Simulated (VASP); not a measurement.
# S (I4/mmm) in VASP: notebook, part 2 of 2

VASP 6.6.1. The steps go on from the part before.

## 4. Single point, PBEsol (strain +0.050 along x and y, -0.050 along z)

Input file INCAR:

```
  PREC = Accurate
  ENCUT = 520
  EDIFF = 1E-6
  ISMEAR = 0
  SIGMA = 0.15
  LREAL = False
  LASPH = True
  NELM = 80
  ALGO = Normal
  ISIF = 2
  LWAVE = False
  LCHARG = False
  GGA = PS
  NBANDS = 9
```

Input file KPOINTS:

```
regular mesh
0
Gamma
  20 20 20
```

Input file POSCAR:

```
S
1.0
    0.0000000000      2.0940678612      1.8946328268
    2.0940678612      0.0000000000      1.8946328268
    2.0940678612      2.0940678612      0.0000000000
S
1
Direct
    0.0000000000      0.0000000000      0.0000000000
```

Potentials or basis: VASP PAW PBE potentials, release 64 (S).

Command:

```bash
$ cat potpaw_PBE.64/S/POTCAR > POTCAR
$ mpirun -np 1 vasp_std > vasp.out
```

OUTCAR:

```text
PREC = Accurate
   ENCUT = 520
   EDIFF = 1E-6
   ISMEAR = 0
   LREAL = False
   LASPH = True
   NELM = 80
   ISIF = 2
   GGA = PS

 ion  position               nearest neighbor table
   1  0.000  0.000  0.000-

  LATTYP: Found a body centered tetragonal cell.
 ALAT       =     2.9614591698
 C/A-ratio  =     1.2795265564

  Lattice vectors:

 A1 = (   0.0000000000,  -2.0940678612,  -1.8946328268)
 A2 = (   0.0000000000,   2.0940678612,  -1.8946328268)
[... 468 lines left out ...]
      9      25.5757      0.00000

 [... further k-points ...]

------------------------ aborting loop because EDIFF is reached ----------------------------------------

  FORCE on cell =-STRESS in cart. coord.  units (eV):
  Direction    XX          YY          ZZ          XY          YZ          ZX
  --------------------------------------------------------------------------------------
  -------------------------------------------------------------------------------------
  Total       -0.5967013     -0.5967013     -1.3717946      0.0000000      0.0000000     -0.0000000
  in kB      -57.5348514    -57.5348514   -132.2705384      0.0000000      0.0000000     -0.0000000
  external PRESSURE =     -82.4467471 kB  Pullay stress =       0.0000000 kB

 VOLUME and BASIS-vectors are now :
 -----------------------------------------------------------------------------
  energy-cutoff  :      520.00
  volume of cell :       16.62
      direct lattice vectors                 reciprocal lattice vectors
     0.000000000  2.094067861  1.894632827    -0.238769721  0.238769721  0.263903376
     2.094067861  0.000000000  1.894632827     0.238769721 -0.238769721  0.263903376
     2.094067861  2.094067861  0.000000000     0.238769721  0.238769721 -0.263903376

 POSITION                                       TOTAL-FORCE (eV/Angst)
 -----------------------------------------------------------------------------------
      0.00000      0.00000      0.00000         0.000000      0.000000     -0.000000
 -----------------------------------------------------------------------------------
    total drift:                                0.000000     -0.000000     -0.000000

  FREE ENERGIE OF THE ION-ELECTRON SYSTEM (eV)
  ---------------------------------------------------
  free  energy   TOTEN  =        -3.3194954639 eV

  energy  without entropy=       -3.3094111283  energy(sigma->0) =       -3.31445330
```

OSZICAR:

```text
N       E                     dE             d eps       ncg     rms          rms(c)
DAV:   1     0.763090639807E+01    0.76309E+01   -0.28970E+03 11779   0.553E+02
DAV:   2    -0.309481304595E+01   -0.10726E+02   -0.10317E+02 16964   0.759E+01
DAV:   3    -0.332824421669E+01   -0.23343E+00   -0.22931E+00 13455   0.988E+00
DAV:   4    -0.332891839904E+01   -0.67418E-03   -0.67376E-03 16102   0.613E-01
DAV:   5    -0.332891945608E+01   -0.10570E-05   -0.10574E-05 13890   0.199E-02    0.705E+00
DAV:   6    -0.332131330689E+01    0.76061E-02   -0.92537E-03 12506   0.492E-01    0.421E+00
DAV:   7    -0.331965091538E+01    0.16624E-02   -0.12928E-02 12225   0.595E-01    0.217E-01
DAV:   8    -0.331949518877E+01    0.15573E-03   -0.66752E-04 12379   0.136E-01    0.285E-02
DAV:   9    -0.331949546385E+01   -0.27508E-06   -0.46610E-06 13654   0.176E-02
   1 F= -.33194955E+01 E0= -.33144533E+01  d E =-.100843E-01
```

stdout:

```text
POSCAR found type information on POSCAR S
 POSCAR found :  1 types and       1 ions
 scaLAPACK will be used
 -----------------------------------------------------------------------------
|                                                                             |
|                                                                             |
|     You enforced a specific xc type in the INCAR file but a different       |
|     I HOPE YOU KNOW WHAT YOU ARE DOING!                                     |
|                                                                             |
 -----------------------------------------------------------------------------

 LDA part: xc-table for (Slater+PW92), standard interpolation
 POSCAR, INCAR and KPOINTS ok, starting setup
 FFT: planning ... GRIDC
 FFT: planning ... GRID_SOFT
 FFT: planning ... GRID
 WAVECAR not read
 entering main loop
```

Wall time 46 s (1 thread of Intel Xeon Platinum 8259CL at 2.50GHz (Skylake/Cascade Lake), shared host); peak memory 0.2 GiB.

What came out:

* Free energy: -3.3195 eV
* Pressure: -8.2 GPa
* Band gap on the k mesh: zero (bands 3 and 4 overlap by 5.78 eV)

Stress tensor (GPa, compression positive):
```
 -5.75   0.00   0.00
  0.00  -5.75   0.00
  0.00   0.00 -13.23
```

Levels at points of the mesh, in eV from the Fermi level:
| k point | band 1 | band 2 | band 3 | band 4 | band 5 | band 6 |
| --- | --- | --- | --- | --- | --- | --- |
| (0.00, 0.00, 0.00) | -16.31 | 2.91 | 2.92 | 2.92 | 11.74 | 11.74 |
| (0.50, 0.00, 0.00) | -12.46 | -7.09 | 1.11 | 2.23 | 8.83 | 10.32 |
| (0.50, 0.50, 0.00) | -10.24 | -5.55 | -1.64 | -1.64 | 4.58 | 5.43 |
| (0.50, 0.00, 0.50) | -11.35 | -6.41 | -0.81 | 0.04 | 5.82 | 6.37 |

Caveat: the cell differs from its parent crystal (strain +0.050 along x and y, -0.050 along z); the stress differs along the axes, from -13 to -6 GPa; the PAW data sets were made with another functional, which shifts forces and pressure a little.

## 5. The runs side by side

```csv
cell,gap on the mesh (eV),pressure (GPa)
"a = 2.787, b = 2.787, c = 2.891 Å, angles 58.8, 58.8, 62.5°, 1 atom",none,-5.0
"a = 2.821, b = 2.821, c = 2.891 Å, angles 59.2, 59.2, 61.6°, 1 atom",none,-6.8
"a = 2.824, b = 2.824, c = 2.961 Å, angles 58.4, 58.4, 63.2°, 1 atom",none,-8.2
```

Alike in all rows: task single point; level PBEsol; potentials or basis VASP PAW PBE potentials, release 64 (S); no spin polarisation; k mesh 20 × 20 × 20; cutoff (eV) 520; smearing gaussian 0.15 eV.

Caveats: the PAW data sets were made with another functional, which shifts forces and pressure a little; the stress differs along the axes, from -9 to -3 GPa (at least some runs); the cell stands under tension (at least some runs); the stress differs along the axes, from -13 to -6 GPa (at least some runs).

Total energies depend on the potentials used, so only differences within one code and one set of settings carry meaning.
